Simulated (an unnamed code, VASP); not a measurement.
# Two plane-wave programs on WS2

File INCAR:

```
ALGO = Normal
EDIFF = 1E-7
ENCUT = 520
GGA = PS
ISIF = 2
ISMEAR = 0
IVDW = 12
LASPH = True
LCHARG = False
LREAL = False
LWAVE = False
NBANDS = 35
NELM = 80
PREC = Accurate
SIGMA = 0.02
```

Contents of KPOINTS:

```
k-points
0
Gamma
  12 12 4
```

The input POSCAR:

```
WS2
1.0
    3.1457373170      0.0000000000      0.0000000000
   -1.5728686585      2.7242884302      0.0000000000
    0.0000000000      0.0000000000     11.7347658293
W S
2 4
Direct
    0.3333333333      0.6666666667      0.7499961335
    0.6666666667      0.3333333333      0.2500038665
    0.3333333333      0.6666666667      0.1170061497
    0.6666666667      0.3333333333      0.6169986139
    0.3333333333      0.6666666667      0.3830013861
    0.6666666667      0.3333333333      0.8829938503
```

Input for the unnamed code:

```yaml
crystal:
  lattice:
    - [3.145737317, 0.0, 0.0]
    - [-1.5728686585, 2.7242884302, 0.0]
    - [0.0, 0.0, 11.7347658293]
  atoms:
    - { symbol: W, position: [0.3333333333, 0.6666666667, 0.7499961335] }
    - { symbol: W, position: [0.6666666667, 0.3333333333, 0.2500038665] }
    - { symbol: S, position: [0.3333333333, 0.6666666667, 0.1170061497] }
    - { symbol: S, position: [0.6666666667, 0.3333333333, 0.6169986139] }
    - { symbol: S, position: [0.3333333333, 0.6666666667, 0.3830013861] }
    - { symbol: S, position: [0.6666666667, 0.3333333333, 0.8829938503] }
basis:
  ecutwfc: 420
kpoints:
  mp_grid: { grid: [12, 12, 4] }
  band_path: { path: [VBM, CBM], npoints: 2 }
hamiltonian:
  xc: pbesol
  dispersion: d3bj
scf:
  occupations: { method: gaussian, width: 0.02 }
output:
  forces: true
  stress: true
  eigenvalues: true
checkpoint:
  read: start.run
  write: ck
  compress: false
  write_wavefunctions: false
  write_every: 100000
```

Alike in both runs: task single point; functional PBEsol; dispersion D3(BJ); k mesh 12 × 12 × 4; occupations gaussian, width 0.02 eV; no spin polarisation.

```csv
,VASP,unnamed code
version,VASP 6.6.1,unnamed code
potentials or method,"VASP PAW PBE potentials, release 64 (W_sv, S)","scalar-relativistic, plane waves, PAW"
plane-wave cutoff (eV),520,420
valence electrons in the cell,52,52
```

The unnamed code gave:

| Property | Result |
| --- | --- |
| gap on the k mesh at the Fermi level (eV) | 0.66 |
| least direct gap on the mesh (eV) | 1.78 |
| pressure (GPa) | -2.1 |
| traceless stress, the component that is largest in VASP (GPa) | 2.10 |
| rms of the force components (eV/Å) | 0.000 |

**Question.** Estimate VASP's values.

**Answer.** gap on the k mesh at the Fermi level (eV): 0.68; least direct gap on the mesh (eV): 1.78; pressure (GPa): -1.9; traceless stress, the component that is largest in VASP (GPa): 2.14; rms of the force components (eV/Å): 0.009.

VASP's potentials were made for PBE, not for PBEsol. Atom by atom the forces differ by 0.009 eV/Å (rms over components). The unnamed code's warnings: structure snapped to symmetry.

Neither program's run includes spin-orbit coupling.

Run times:

|  | unnamed code | VASP |
| --- | --- | --- |
| wall time | 11 s | not given |
| run on | 1 thread | 1 core |
| processor | Intel Xeon Platinum 8488C (Sapphire Rapids) | AMD EPYC 7R13 (Zen 3) |
| launch command | `dft run input.yaml --threads 1 --pin off --max-ram 2560MiB --backend cpu --events-out ev --progress --plain --runs-dir out` | `mpirun -np 1 vasp_std > vasp.out` |

Each run was timed once on a host shared with other jobs, which can slow it. A run may also have computed things that aren't shown. The unnamed code was a development build.
